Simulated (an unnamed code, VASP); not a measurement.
# One calculation of Sb, two programs

The input POSCAR:

```
Sb
1.0
   -1.5765401831      1.5765401831      2.7119384313
    1.5765401831     -1.5765401831      2.7119384313
    1.5765401831      1.5765401831     -2.7119384313
Sb
1
Direct
    0.0000000000      0.0000000000      0.0000000000
```

Contents of INCAR.step1:

```
PREC = Accurate ; ENCUT = 600
EDIFF = 1E-5 ; ISMEAR = -1
SIGMA = 0.05 ; LREAL = False
LASPH = True ; NELM = 80
ALGO = Normal ; LWAVE = True
LCHARG = False ; GGA = PE
NBANDS = 8
```

The input INCAR.step2:

```
PREC = Accurate ; ENCUT = 600
EDIFF = 1E-7 ; ISMEAR = -1
SIGMA = 0.05 ; LREAL = False
LASPH = True ; NELM = 80
ALGO = Normal ; ISIF = 3
LWAVE = False ; LCHARG = False
GGA = PE ; LHFCALC = True
AEXX = 0.25 ; PRECFOCK = Normal
IBRION = 2 ; NSW = 60
EDIFFG = -0.01 ; ISTART = 1
```

The input KPOINTS:

```
regular mesh
0
Gamma
  6 6 6
```

File input:

```
crystal:
  lattice:
    - [-1.5765401831, 1.5765401831, 2.7119384313]
    - [1.5765401831, -1.5765401831, 2.7119384313]
    - [1.5765401831, 1.5765401831, -2.7119384313]
  atoms:
    - { symbol: Sb, position: [0.0, 0.0, 0.0] }
hamiltonian:
  xc: pbe0
  pseudopotentials: { kind: paw }
kpoints:
  mp_grid: { grid: [6, 6, 6] }
scf:
  occupations: { method: fermi_dirac, width: 0.05 }
output:
  forces: true
  stress: true
  eigenvalues: true
relax:
  f_tol: 0.01
  max_steps: 40
  cell: { stress_tol: 0.05 }
```

Alike in both runs: task relaxation of cell and atoms; functional PBE0; k mesh 6 × 6 × 6; occupations fermi-dirac, width 0.05 eV; no spin polarisation.

```csv
,VASP,unnamed code
version,VASP 6.6.1,unnamed code
potentials or method,"VASP PAW PBE potentials, release 64 (Sb)",unnamed-code PAW
plane-wave cutoff (eV),600,420
valence electrons in the cell,5,15
```

VASP gave:

| Property | Result |
| --- | --- |
| gap on the k mesh at the Fermi level, each at its own relaxed structure (eV) | none |
| relaxed volume (Å³/atom) | 26.11 |
| relaxed length of the cell vector where the two differ most in proportion (Å) | 3.452 |

**Question.** Which values does the unnamed code return?

**Answer.** gap on the k mesh at the Fermi level, each at its own relaxed structure (eV): none; relaxed volume (Å³/atom): 26.57; relaxed length of the cell vector where the two differ most in proportion (Å): 3.472.

A gap of «none» marks a metal or a gap that the smearing closes. VASP's potentials hold 5 valence electrons a cell and the unnamed code's 15, so a difference there can come from the potentials and not from the codes.

The k mesh is coarse, so the values compare programs but aren't converged. Spin-orbit coupling is off throughout. Noted on the unnamed code's run: the plane-wave basis is chosen anew once the cell has moved, so the energies of steps on either side of that aren't comparable.

Run times:

- unnamed code: 39 s of wall time on 1 NVIDIA H100 GPU, with 2 threads of an AMD EPYC 7R13 (Zen 3).

Each run was timed once on a host shared with other jobs, which can slow it. The unnamed code's time covers its whole relaxation, of 4 steps. The unnamed code was a development build. These times show the scale of the cost.
